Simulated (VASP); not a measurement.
Runs of VASP 6.6.1 on CsCl. The structure is that of space group Pm-3m (No. 221), or close to it. The cells are those of the table. 

```csv
level,cell,gap on the mesh (eV),pressure (GPa)
PBEsol,"a = 4.065 Å, angles 90.3°, 2 atoms",5.21,0.1
PBEsol,"a = 4.065, b = 4.065, c = 4.045 Å, 2 atoms",5.19,0.2
PBEsol,"a = 4.065 Å, angles 89.7°, 2 atoms",5.21,0.1
PBEsol,"a = 4.065 Å, 2 atoms",5.21,0.1
RPBE,"a = 4.387 Å, 2 atoms",(a),0.0
```

Alike in all rows: task single point; potentials or basis VASP PAW PBE potentials, release 64 (Cs_sv, Cl); no spin polarisation; k mesh 6 × 6 × 6; cutoff (eV) 500; smearing gaussian 0.01 eV.

Question: Fill in the values left out.

Answer: (a) 4.81.

Caveats: the PAW data sets were made with another functional, which shifts forces and pressure a little; spin-orbit coupling is left out, which moves the levels of the heavy elements.

A k mesh can miss the band edges, and the runs leave out spin-orbit coupling on Cs.

Wall times with 2 atoms in the input: RPBE single point, 14 s; PBEsol single point (3 runs), 20 to 25 s each. They ran on one MPI rank of Intel Xeon Platinum 8259CL (Skylake/Cascade Lake). Each time covers all that its run computed. The hosts were shared with other jobs.
